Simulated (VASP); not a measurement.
# AlAs in VASP: a series of runs

AlAs is run at these levels: PBE+D3(BJ); tasks: single point.

All numbers are computed with VASP 6.6.1; they aren't measurements. Logs are shortened: lines on timing, memory, paths and dates and some standing lists are left out, and cuts for length are marked.

**1. The cell of the first run**

The cell holds a slab with vacuum, 4 atoms: a = 4.038 Å, b = 4.038 Å, c = 18.417 Å, α = 90.00°, β = 90.00°, γ = 120.00°.

**2. Single point, PBE+D3(BJ) (layers slid over each other)**

Contents of INCAR:

```
PREC = Accurate
ENCUT = 400
EDIFF = 1E-6
ISMEAR = 0
SIGMA = 0.05
LREAL = F
LASPH = T
NELM = 120
ALGO = Normal
ISIF = 2
LWAVE = F
LCHARG = F
LDIPOL = T
IDIPOL = 3
DIPOL = 0.5 0.5 0.366
GGA = PE
IVDW = 12
NBANDS = 16
GGA_COMPAT = F
NELMDL = -8
```

Contents of KPOINTS:

```
regular mesh
0
Gamma
  9 9 1
```

Contents of POSCAR:

```
AlAs
1.0
    4.0381638309      0.0000000000      0.0000000000
   -2.0190819154      3.4971524622      0.0000000000
    0.0000000000      0.0000000000     18.4172773539
Al As
2 2
Direct
    0.3333333333      0.6666666667      0.2692384212
    0.0000000000      1.2222222222      0.4879807792
    0.6666666667      0.3333333333      0.2443357894
    0.3333333333      0.8888888889      0.4630781474
```

Potentials or basis: VASP PAW PBE potentials, release 64 (Al, As).

Command:

```
$ cat potpaw_PBE.64/Al/POTCAR potpaw_PBE.64/As/POTCAR > POTCAR
$ mpirun -np 1 vasp_std > vasp.out
```

OUTCAR:

```text
PREC = Accurate
   ENCUT = 400
   EDIFF = 1E-6
   ISMEAR = 0
   LREAL = F
   LASPH = T
   NELM = 120
   ISIF = 2
   GGA = PE
   IVDW = 12
   NELMDL = -8
 IVDW          = 12

 ion  position               nearest neighbor table
   1  0.333  0.667  0.269-   3 2.38   3 2.38   3 2.38
   2  0.000  0.222  0.488-   4 2.38   4 2.38   4 2.38
   3  0.667  0.333  0.244-   1 2.38   1 2.38   1 2.38
   4  0.333  0.889  0.463-   2 2.38   2 2.38   2 2.38

  LATTYP: Found a hexagonal cell.
 ALAT       =     4.0381638309
 C/A-ratio  =     4.5608048918

  Lattice vectors:

 A1 = (   4.0381638309,   0.0000000000,   0.0000000000)
 A2 = (  -2.0190819154,   3.4971524622,   0.0000000000)
 A3 = (   0.0000000000,   0.0000000000,  18.4172773539)

Analysis of symmetry for initial positions (statically):
=====================================================================
 Subroutine PRICEL returns:
 Original cell was already a primitive cell.

 Routine SETGRP: Setting up the symmetry group for a
 hexagonal supercell.

 Subroutine GETGRP returns: Found  1 space group operations
 (whereof  1 operations were pure point group operations)
 out of a pool of 24 trial point group operations.

The static configuration has the point symmetry C_1 .

Analysis of symmetry for dynamics (positions and initial velocities):
=====================================================================
 Subroutine PRICEL returns:
 Original cell was already a primitive cell.

 Routine SETGRP: Setting up the symmetry group for a
 hexagonal supercell.

 Subroutine GETGRP returns: Found  1 space group operations
 (whereof  1 operations were pure point group operations)
 out of a pool of 24 trial point group operations.

The dynamic configuration has the point symmetry C_1 .

 Subroutine INISYM returns: Found  1 space group operations
 (whereof  1 operations are pure point group operations),
 and found     1 'primitive' translations

----------------------------------------------------------------------------------------

                                     Primitive cell

  volume of cell :     260.0902

  direct lattice vectors                    reciprocal lattice vectors
     4.038163831  0.000000000  0.000000000     0.247637303  0.142973464  0.000000000
    -2.019081915  3.497152462  0.000000000     0.000000000  0.285946927  0.000000000
     0.000000000  0.000000000 18.417277354     0.000000000  0.000000000  0.054296842

  length of vectors
     4.038163831  4.038163831 18.417277354     0.285946927  0.285946927  0.054296842

  position of ions in fractional coordinates (direct lattice)
     0.333333333  0.666666667  0.269238421
     0.000000000  0.222222222  0.487980779
     0.666666667  0.333333333  0.244335789
     0.333333333  0.888888889  0.463078147

  ion indices of the primitive-cell ions
   primitive index   ion index
                 1           1
                 2           2
                 3           3
                 4           4

----------------------------------------------------------------------------------------

 KPOINTS: regular mesh

Automatic generation of k-mesh.
 Grid dimensions read from file:
 generate k-points for:    9    9    1

 Generating k-lattice:

  Cartesian coordinates                     Fractional coordinates (reciprocal lattice)
     0.027515256  0.015885940  0.000000000     0.111111111  0.000000000  0.000000000
     0.000000000  0.031771881  0.000000000     0.000000000  0.111111111  0.000000000
     0.000000000  0.000000000  0.054296842     0.000000000  0.000000000  1.000000000

  Length of vectors
     0.031771881  0.031771881  0.054296842

  Shift w.r.t. Gamma in fractional coordinates (k-lattice)
     0.000000000  0.000000000  0.000000000

 Subroutine IBZKPT returns following result:
 ===========================================

 Found     41 irreducible k-points:

 Following reciprocal coordinates:
            Coordinates               Weight
  0.000000  0.000000  0.000000      1.000000
  0.111111 -0.000000  0.000000      2.000000
  0.000000  0.111111  0.000000      2.000000
 -0.111111  0.111111  0.000000      2.000000
  0.222222 -0.000000  0.000000      2.000000
  0.000000  0.222222  0.000000      2.000000
[... 16 lines left out ...]
  0.333333  0.111111  0.000000      2.000000
 -0.111111  0.444444  0.000000      2.000000
 [... further k-points ...]
   k-points           NKPTS =     41   k-points in BZ     NKDIM =     41   number of bands    NBANDS=     16
   number of dos      NEDOS =    301   number of ions     NIONS =      4
   total plane-waves  NPLWV =  94080
   dimension x,y,z NGX =    28 NGY =   28 NGZ =  120
   dimension x,y,z NGXF=    56 NGYF=   56 NGZF=  240
   ions per type =               2   2
   NGX,Y,Z   is equivalent  to a cutoff of  11.53, 11.53, 10.83 a.u.
   NGXF,Y,Z  is equivalent  to a cutoff of  23.05, 23.05, 21.66 a.u.
 SYSTEM =  unknown system
   PREC   = accura    normal or accurate (medium, high low for compatibility)
   ISTART =      0    job   : 0-new  1-cont  2-samecut
   ICHARG =      2    charge: 1-file 2-atom 10-const
   ISPIN  =      1    spin polarized calculation?
   LNONCOLLINEAR =      F non collinear calculations
   LSORBIT =      F    spin-orbit coupling
   LASPH  =      T    aspherical Exc in radial PAW
   ENCUT  =  400.0 eV  29.40 Ry    5.42 a.u.   6.59  6.59 30.03*2*pi/ulx,y,z
   NELM   =    120;   NELMIN=  2; NELMDL= -8     # of ELM steps
   EDIFF  = 0.1E-05   stopping-criterion for ELM
   LREAL  =      F    real-space projection
   EDIFFG = 0.1E-04   stopping-criterion for IOM
   NSW    =      0    number of steps for IOM
   IBRION =     -1    ionic relax: 0-MD 1-quasi-New 2-CG
   NFREE  =      0    steps in history (QN), initial steepest desc. (CG)
   ISIF   =      2    stress and relaxation
   ISYM   =      2    0-nonsym 1-usesym 2-fastsym
   POTIM  = 0.5000    time-step for ionic-motion
   TEBEG  =    0.0;   TEEND  =   0.0 temperature during run
   PSTRESS=    0.0 pullay stress
   NELECT =      16.0000    total number of electrons
   NUPDOWN=      -1.0000    fix difference up-down
   EMIN   =  10.00;   EMAX   =-10.00  energy-range for DOS
   EFERMI =   0.00;   METHOD = LEGACY
   ISMEAR =     0;   SIGMA  =   0.05  broadening in eV -4-tet -1-fermi 0-gaus
   EFERMI_NEDOS =   21; number of points for ismear=-14 and -15
   IALGO  =     38    algorithm
   IMIX   =      4    mixing-type and parameters
     AMIX     =   0.40;   BMIX     =  1.00
     AMIX_MAG =   1.60;   BMIX_MAG =  1.00
  volume/ion in A,a.u.               =      65.02       438.79
  Fermi-wavevector in a.u.,A,eV,Ry     =   0.646259  1.221253  5.682489  0.417651
  Thomas-Fermi vector in A             =   1.714184
   LORBIT       =      0    0 simple, 1 ext, 2 COOP (PROOUT), +10 PAW based schemes
   GGA     = PE    functional components
   LHFCALC =     F    Hartree Fock is set to
   AEXX    =    0.0000 exact exchange contribution
   IVDW    =    12    specifies the selected vdW correction
   LEPSILON=     F    determine dielectric tensor
   LRPA    =     F    only Hartree local field effects (RPA)
 non-spin polarized calculation
 Gauss-broadening in eV      SIGMA  =   0.05
  energy-cutoff  :      400.00
  volume of cell :      260.09
 maximum number of plane-waves:      4789
   NGX = 13   NGY = 13   NGZ = 61

 number of electron      16.0000000 magnetization

 dipolmoment           0.000000      0.000000     -0.139917 electrons x Angstroem

 Free energy of the ion-electron system (eV)
  ---------------------------------------------------
  ext. energy  EPLUGINS =         0.00000000
  ---------------------------------------------------
  free energy    TOTEN  =       -16.82780290 eV

  energy without entropy =      -16.82780290  energy(sigma->0) =      -16.82780290

 E-fermi :  -1.3681     XC(G=0):  -4.0588

 val. band max:       -1.6091359578   @ k =   0.3333   0.3333   0.0000
 cond. band min:      -0.7307871471   @ k =   0.0000   0.0000   0.0000
 fundamental gap:      0.8783488107
 Fermi energy:        -1.3680664532

 k-point     1 :       0.0000    0.0000    0.0000
  band No.  band energies     occupation
      1     -13.5048      2.00000
      2     -12.4673      2.00000
      3      -5.0116      2.00000
      4      -3.3710      2.00000
      5      -3.1468      2.00000
      6      -3.1407      2.00000
[... 8 lines left out ...]
     15       3.1219      0.00000
     16       3.1624      0.00000

 k-point     2 :       0.1111   -0.0000    0.0000
  band No.  band energies     occupation
      1     -13.4057      2.00000
      2     -12.3683      2.00000
      3      -4.9438      2.00000
      4      -4.0960      2.00000
      5      -3.3351      2.00000
      6      -3.2642      2.00000
[... 8 lines left out ...]
     15       3.0279      0.00000
     16       3.3551      0.00000

 k-point     3 :       0.0000    0.1111    0.0000
  band No.  band energies     occupation
      1     -13.4056      2.00000
      2     -12.3683      2.00000
      3      -4.9423      2.00000
      4      -4.1017      2.00000
      5      -3.3265      2.00000
      6      -3.2724      2.00000
[... 8 lines left out ...]
     15       3.1283      0.00000
     16       3.3319      0.00000

 k-point     4 :      -0.1111    0.1111    0.0000
  band No.  band energies     occupation
      1     -13.4057      2.00000
      2     -12.3682      2.00000
      3      -4.9386      2.00000
      4      -4.1160      2.00000
      5      -3.3174      2.00000
      6      -3.2658      2.00000
[... 8 lines left out ...]
     15       2.9267      0.00000
     16       3.4088      0.00000

 k-point     5 :       0.2222   -0.0000    0.0000
  band No.  band energies     occupation
      1     -13.1281      2.00000
      2     -12.0906      2.00000
      3      -5.6442      2.00000
      4      -4.8065      2.00000
      5      -4.1777      2.00000
      6      -3.6835      2.00000
[... 8 lines left out ...]
     15       3.7081      0.00000
     16       3.8478      0.00000

 k-point     6 :       0.0000    0.2222    0.0000
  band No.  band energies     occupation
      1     -13.1276      2.00000
      2     -12.0907      2.00000
      3      -5.6509      2.00000
      4      -4.7928      2.00000
      5      -4.1859      2.00000
      6      -3.6854      2.00000
[... 8 lines left out ...]
     15       3.6971      0.00000
     16       3.8918      0.00000
[... 267 lines left out ...]
 k-point    21 :       0.1111    0.2222    0.0000
  band No.  band energies     occupation
      1     -12.8818      2.00000
      2     -11.8453      2.00000
      3      -6.3702      2.00000
      4      -5.3987      2.00000
      5      -4.2495      2.00000
      6      -3.9837      2.00000
[... 8 lines left out ...]
     15       3.7584      0.00000
     16       4.1112      0.00000

 k-point    22 :       0.3333   -0.1111    0.0000
  band No.  band energies     occupation
      1     -12.8823      2.00000
      2     -11.8446      2.00000
      3      -6.3674      2.00000
      4      -5.4065      2.00000
      5      -4.2331      2.00000
      6      -4.0076      2.00000
[... 8 lines left out ...]
     15       3.6964      0.00000
     16       4.2741      0.00000

 k-point    23 :       0.3333    0.1111    0.0000
  band No.  band energies     occupation
      1     -12.5188      2.00000
      2     -11.4821      2.00000
      3      -7.2963      2.00000
      4      -6.3094      2.00000
      5      -4.6130      2.00000
      6      -3.6267      2.00000
[... 8 lines left out ...]
     15       4.5021      0.00000
     16       4.8883      0.00000

 k-point    24 :      -0.1111    0.4444    0.0000
  band No.  band energies     occupation
      1     -12.5173      2.00000
      2     -11.4824      2.00000
      3      -7.3042      2.00000
      4      -6.3087      2.00000
      5      -4.6058      2.00000
      6      -3.5939      2.00000
[... 8 lines left out ...]
     15       4.5237      0.00000
     16       4.9121      0.00000

 [... further k-points ...]

------------------------ aborting loop because EDIFF is reached ----------------------------------------

 vacuum level on the upper side and lower side of the slab       (xc-potential included)        -0.888         0.841

 Edisp (eV)   -0.73568

 E8    (eV) :    -0.3313

  FORCE on cell =-STRESS in cart. coord.  units (eV):
  Direction    XX          YY          ZZ          XY          YZ          ZX
  --------------------------------------------------------------------------------------
  -------------------------------------------------------------------------------------
  Total       0.08741     0.21602    -0.76295     0.11786    -0.37174     0.05184
  in kB       0.53845     1.33072    -4.69982     0.72600    -2.28996     0.31936
  external pressure =       -0.94 kB  Pullay stress =        0.00 kB

 VOLUME and BASIS-vectors are now :
 -----------------------------------------------------------------------------
  energy-cutoff  :      400.00
  volume of cell :      260.09
      direct lattice vectors                 reciprocal lattice vectors
     4.038163831  0.000000000  0.000000000     0.247637303  0.142973464  0.000000000
    -2.019081915  3.497152462  0.000000000     0.000000000  0.285946927  0.000000000
     0.000000000  0.000000000 18.417277354     0.000000000  0.000000000  0.054296842

 POSITION                                       TOTAL-FORCE (eV/Angst)
 -----------------------------------------------------------------------------------
     -0.00000      2.33143      4.95864        -0.031117      0.020659      0.234322
     -0.44868      0.77714      8.98728        -0.023417      0.048978     -0.032806
      2.01908      1.16572      4.50000         0.012040      0.079518     -0.025893
     -0.44868      3.10858      8.52864         0.042495     -0.149155     -0.175624
 -----------------------------------------------------------------------------------
    total drift:                                0.000022     -0.000028     -0.000202

  FREE ENERGIE OF THE ION-ELECTRON SYSTEM (eV)
  ---------------------------------------------------
  free  energy   TOTEN  =       -17.5634809225 eV

  energy  without entropy=      -17.5634809225  energy(sigma->0) =      -17.56348092

 vacuum level on the upper side and lower side of the slab         2.196         4.004
```

Run time: 95 s. Hardware: 1 thread of Intel Xeon 6975P-C (Granite Rapids), shared host; peak memory 0.34 GiB.

Results:

```
Free energy                : -17.5635 eV
Largest force              : 0.237 eV/Å
Band gap on the k mesh     : 0.88 eV (least direct gap 1.09 eV)
Dispersion energy per atom : -0.184 eV
```

Forces on the atoms (eV/Å):
```
Al  -0.031  0.021  0.234
Al  -0.023  0.049 -0.033
As   0.012  0.080 -0.026
As   0.042 -0.149 -0.176
```

Caveat: the cell differs from its parent crystal (layers slid over each other).

**3. Single point, PBE+D3(BJ) (layers slid over each other)**

Contents of INCAR:

```
SYSTEM = AlAs
PREC = Accurate ; ENCUT = 400
EDIFF = 1E-6 ; ISMEAR = 0
SIGMA = 0.05 ; LREAL = .False.
LASPH = .True. ; NELM = 120
ALGO = Normal ; ISIF = 2
LWAVE = .False. ; LCHARG = .False.
LDIPOL = .True. ; IDIPOL = 3
DIPOL = 0.5 0.5 0.366 ; GGA = PE
IVDW = 12 ; NBANDS = 16
GGA_COMPAT = .False. ; NELMDL = -8
```

Contents of KPOINTS:

```
regular mesh
0
Gamma
  9 9 1
  0 0 0
```

Contents of POSCAR:

```
AlAs
1.0
    4.0381638309      0.0000000000      0.0000000000
   -2.0190819154      3.4971524622      0.0000000000
    0.0000000000      0.0000000000     18.4172773539
Al As
2 2
Direct
    0.3333333333      0.6666666667      0.2692384212
    0.0000000000      1.4444444444      0.4879807792
    0.6666666667      0.3333333333      0.2443357894
    0.3333333333      1.1111111111      0.4630781474
```

Potentials or basis: VASP PAW PBE potentials, release 64 (Al, As).

Command:

```
$ cat potpaw_PBE.64/Al/POTCAR potpaw_PBE.64/As/POTCAR > POTCAR
$ mpirun -np 1 vasp_std > vasp.out
```

OUTCAR:

```text
SYSTEM = AlAs
   PREC = Accurate
   ENCUT = 400
   EDIFF = 1E-6
   ISMEAR = 0
   LREAL = .False.
   LASPH = .True.
   NELM = 120
   ISIF = 2
   GGA = PE
   IVDW = 12
   NELMDL = -8
 IVDW          = 12

 ion  position               nearest neighbor table
   1  0.333  0.667  0.269-   3 2.38   3 2.38   3 2.38
   2  0.000  0.444  0.488-   4 2.38   4 2.38   4 2.38
   3  0.667  0.333  0.244-   1 2.38   1 2.38   1 2.38
   4  0.333  0.111  0.463-   2 2.38   2 2.38   2 2.38

[... 664 lines left out ...]
  Direction    XX          YY          ZZ          XY          YZ          ZX
  --------------------------------------------------------------------------------------
  -------------------------------------------------------------------------------------
  Total       0.03107    -0.03793    -0.21561     0.14710    -0.32054    -0.28139
  in kB       0.19139    -0.23367    -1.32818     0.90613    -1.97455    -1.73340
  external pressure =       -0.46 kB  Pullay stress =        0.00 kB

 VOLUME and BASIS-vectors are now :
 -----------------------------------------------------------------------------
  energy-cutoff  :      400.00
  volume of cell :      260.09
      direct lattice vectors                 reciprocal lattice vectors
     4.038163831  0.000000000  0.000000000     0.247637303  0.142973464  0.000000000
    -2.019081915  3.497152462  0.000000000     0.000000000  0.285946927  0.000000000
     0.000000000  0.000000000 18.417277354     0.000000000  0.000000000  0.054296842

 POSITION                                       TOTAL-FORCE (eV/Angst)
 -----------------------------------------------------------------------------------
     -0.00000      2.33143      4.95864        -0.046805     -0.009369      0.107704
     -0.89737      1.55429      8.98728         0.002090      0.024756     -0.000518
      2.01908      1.16572      4.50000         0.111523      0.090645     -0.046371
      1.12171      0.38857      8.52864        -0.066808     -0.106033     -0.060814
 -----------------------------------------------------------------------------------
    total drift:                               -0.000109     -0.000014     -0.000081

  FREE ENERGIE OF THE ION-ELECTRON SYSTEM (eV)
  ---------------------------------------------------
  free  energy   TOTEN  =       -17.4889686820 eV

  energy  without entropy=      -17.4889686820  energy(sigma->0) =      -17.48896868

 vacuum level on the upper side and lower side of the slab         2.353         3.877
```

stdout:

```text
POSCAR found type information on POSCAR AlAs
 POSCAR found :  2 types and       4 ions
 scaLAPACK will be used
 LDA part: xc-table for (Slater+PW92), standard interpolation
 POSCAR, INCAR and KPOINTS ok, starting setup
 FFT: planning ... GRIDC
 FFT: planning ... GRID_SOFT
 FFT: planning ... GRID
 WAVECAR not read
 entering main loop
```

Run time: 80 s. Hardware: 1 thread of Intel Xeon 6975P-C (Granite Rapids), shared host; peak memory 0.35 GiB.

What came out:

```
Free energy                : -17.4890 eV
Largest force              : 0.151 eV/Å
Band gap on the k mesh     : 0.99 eV (least direct gap 1.16 eV)
Dispersion energy per atom : -0.184 eV
```

Forces on the atoms (eV/Å):
```
Al  -0.047 -0.009  0.108
Al   0.002  0.025 -0.001
As   0.112  0.091 -0.046
As  -0.067 -0.106 -0.061
```

Caveat: the cell differs from its parent crystal (layers slid over each other).
